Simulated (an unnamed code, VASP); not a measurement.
Ni in VASP and in the unnamed code

```
Ni
1.0
     2.42184    0.00000    0.00000
     0.00000    2.42184    0.00000
     0.00000    0.00000   22.85000
Ni
5
Direct
  0.00000 0.00000 0.35220
  0.50000 0.50000 0.42453
  0.00000 0.00000 0.50000
  0.50000 0.50000 0.57547
  0.00000 0.00000 0.64780
```

Alike in both runs: functional LDA; k mesh 17 × 17 × 1; occupations fermi-dirac, width 0.1 eV; collinear spin.

The unnamed code relaxed the structure, and its values are those at the end. VASP's run is a single point on that final structure, the one shown.

|  | VASP | unnamed code |
| --- | --- | --- |
| version | VASP 6.6.1 | unnamed code |
| potentials or method | VASP PAW LDA potentials, release 64 (Ni), cutoff 520 eV | all-electron LAPW, scalar-relativistic |

VASP gave:

| Property | Result |
| --- | --- |
| rms of the force components (eV/Å) | 0.006 |
| net moment per atom (μB) | 0.59 |
| size of the moment on the site where the two differ most (μB) | 0.64 |

Problem. What did the unnamed code give for the same quantities?

Solution. rms of the force components (eV/Å): 0.001; net moment per atom (μB): 0.62; size of the moment on the site where the two differ most (μB): 0.70.

LDA's correlation is that of Perdew and Zunger in VASP and of Perdew and Wang (1992) in the unnamed code. Site moments also hang on the region over which each program counts them. The unnamed code ran all-electron here, and VASP with PAW potentials.

How long it took:

|  | VASP | unnamed code |
| --- | --- | --- |
| wall time | not given | 8.6 min |
| run on | 1 core | 3 threads |
| processor | Intel Xeon 8259CL | Arm Neoverse V1 |
| launch command | `mpirun -np 1 vasp_std > vasp.out` | `dft run input.yaml --threads 3 --pin off --max-ram 9216MiB --backend cpu --events-out ev --progress --plain --runs-dir out` |

Each run was timed once on a host shared with other jobs, which can slow it. The unnamed code's time covers its whole relaxation, of 2 steps. The unnamed code was a development build. These times show the scale of the cost.
